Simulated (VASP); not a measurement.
Ge4W, 5 atoms in the cell. It takes space group Im-3m (No. 229, cubic). Conventional cell: a = 5.923 Å, b = 5.923 Å, c = 5.923 Å, α = 90.00°, β = 90.00°, γ = 90.00°. Within 3.4 Å of Ge (site symmetry -3m) lie 2 W at 2.56 Å and 6 Ge at 2.96 Å. W (site symmetry m-3m) has 8 Ge at 2.56 Å within 3.4 Å. The cell was generated, and may not be a known phase.

* Program: VASP 6.6.1
* Task: single point
* Functional: PBE
* Potentials or basis: VASP PAW PBE potentials, release 64 (Ge_d, W_sv)
* Cutoff: 520 eV
* k mesh: 4 × 4 × 4
* Occupations: gaussian, width 0.1 eV
* Spin: no spin polarisation
* Dipole correction: no
* Further INCAR settings: ALGO = Normal; EDIFF = 1e-07; NBANDS = 43

Potentials or basis: VASP PAW PBE potentials, release 64 (Ge_d, W_sv).

Launch:

```sh
$ cat potpaw_PBE.64/Ge_d/POTCAR potpaw_PBE.64/W_sv/POTCAR > POTCAR
$ mpirun -np 1 vasp_std > vasp.out
```

Hardware: 1 thread of Oxide Virtual Turin-like Processor, with other jobs on the host.

**Question.** How long does it take, and how much memory?

**Answer.** It took 44 s on 1 thread of Oxide Virtual Turin-like Processor, with other jobs on the host, peak memory 0.21 GiB. Counts: scf iterations 14, k points 8.
